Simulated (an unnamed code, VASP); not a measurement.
**Two plane-wave programs on Ag**

```
Ag
1.0
     1.49329   -2.60309   -0.05621
    -4.34252   -2.52379    0.07508
     0.26449   -0.10880  -11.86794
Ag
10
Direct
  0.96590 0.67659 0.18927
  0.51359 0.14847 0.20129
  0.97417 0.00495 0.01226
  0.53039 0.47239 0.99320
  0.53048 0.83639 0.78895
  0.06108 0.34161 0.80855
  0.99217 0.67840 0.59404
  0.46776 0.17820 0.61099
  0.48758 0.84718 0.39607
  0.97687 0.31582 0.40539
```

Change from the starting cell: cell x2, atoms moved at random (sigma 0.1 Å) and cell strained at random (1.5 %), then relaxed without symmetry.

Alike in both runs: task relaxation of cell and atoms; functional PBE; k mesh 8 × 4 × 2; occupations gaussian, width 0.2 eV; no spin polarisation.

|  | VASP | unnamed code |
| --- | --- | --- |
| version | VASP 6.6.1 | unnamed code |
| potentials or method | VASP PAW PBE potentials, release 64 (Ag) | scalar-relativistic, plane waves, PAW |
| plane-wave cutoff (eV) | 600 | 420 |
| valence electrons in the cell | 110 | 190 |

|  | VASP | unnamed code | unnamed code less VASP |
| --- | --- | --- | --- |
| gap on the k mesh at the Fermi level, each at its own relaxed structure (eV) | none | none | - |
| relaxed volume (Å³/atom) | 17.84 | 17.87 | +0.037 |
| relaxed length of the cell vector where the two differ most in proportion (Å) | 5.017 | 5.023 | +0.0061 |

A gap of «none» marks a metal or a gap that the smearing closes. VASP's potentials hold 110 valence electrons a cell and the unnamed code's 190, so a difference there can come from the potentials and not from the codes.

Run times:

- unnamed code: 5.9 min of wall time on 1 thread of an Intel Xeon at 2.7 GHz, started by `dft run input.yaml --threads 1 --pin off --max-ram 2560MiB --backend cpu --events-out ev --progress --plain --runs-dir out`.

Each time is that of a single run on a host shared with other jobs, which can slow it. The unnamed code's time covers its whole relaxation, of 5 steps. The unnamed code was a development build.
